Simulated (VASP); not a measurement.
The system is Ni.

```
Ni
1.0
     0.00000    1.77240    1.77240
     1.77240    0.00000    1.77240
     1.77240    1.77240    0.00000
Ni
1
Direct
  0.00000 0.00000 0.00000
```

Base run:

| Property | Result |
| --- | --- |
| Program | VASP 6.6.1 |
| Functional | PBE |
| Potentials or basis | VASP PAW PBE potentials, release 64 (Ni) |
| Cutoff | 600 eV |
| k mesh | 12 × 12 × 12 |
| Occupations | fermi-dirac, width 0.1 eV |
| Spin | collinear spin, ferromagnetic start |
| Starting moments | [2.0] μB |

Its results: pressure -3.7 GPa; net moment 0.64 μB per cell; site moments Ni +0.65 μB.

Q: The run is repeated on the same cell with these changes: occupations from fermi-dirac, width 0.1 eV to tetrahedron. What comes out?

A: Pressure -4.5 GPa; net moment 0.61 μB per cell; site moments Ni +0.62 μB.

Caveats: the cell stands under tension; tetrahedron occupations give inexact forces and stress in metals (at least some runs).

Run times: of two timed runs behind this (PBE single point), the shorter took 29 s of wall time and the longer 58 s, on one MPI rank of Intel Xeon 8481C. Launch command: `mpirun -np 1 vasp_std > vasp.out`. The hosts were shared with other jobs.
